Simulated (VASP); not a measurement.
The system is FeSi.

```xyz
2
Lattice="0.0000 2.5877 2.5877 2.5877 0.0000 2.5877 2.5877 2.5877 0.0000" Properties=species:S:1:pos:R:3 pbc="T T T"
Fe    0.0000    0.0000    0.0000
Si    1.2938    1.2938    1.2938
```

Base run:

```yaml
Program: VASP 6.6.1
Functional: PBE
Potentials_or_basis: VASP PAW PBE potentials, release 64 (Fe, Si)
Cutoff: 520 eV
k_mesh: 14 × 14 × 14
Occupations: gaussian, width 0.1 eV
Spin: collinear spin, ferromagnetic start
Starting_moments: "[4.5, 0.0] μB"
```

Its results: pressure 0.0 GPa.

Task: The run is repeated on the same cell with these changes: spin from collinear spin, ferromagnetic start to no spin polarisation; further incar settings from ALGO = Normal; EDIFF = 1e-06; NBANDS = 17 to ALGO = Normal; EDIFF = 1e-06; NBANDS = 13. What comes out?

Result: Pressure -3.1 GPa.

Caveats: the cell stands under tension (at least some runs).

Cost: of two timed runs behind this (PBE single point; inputs of 2 atoms), the shorter took 22 s of wall time and the longer 54 s, on one MPI rank of Intel Xeon 6975P-C (Granite Rapids). Launch command: `mpirun -np 1 vasp_std > vasp.out`. The hosts were shared, so the times are rough.
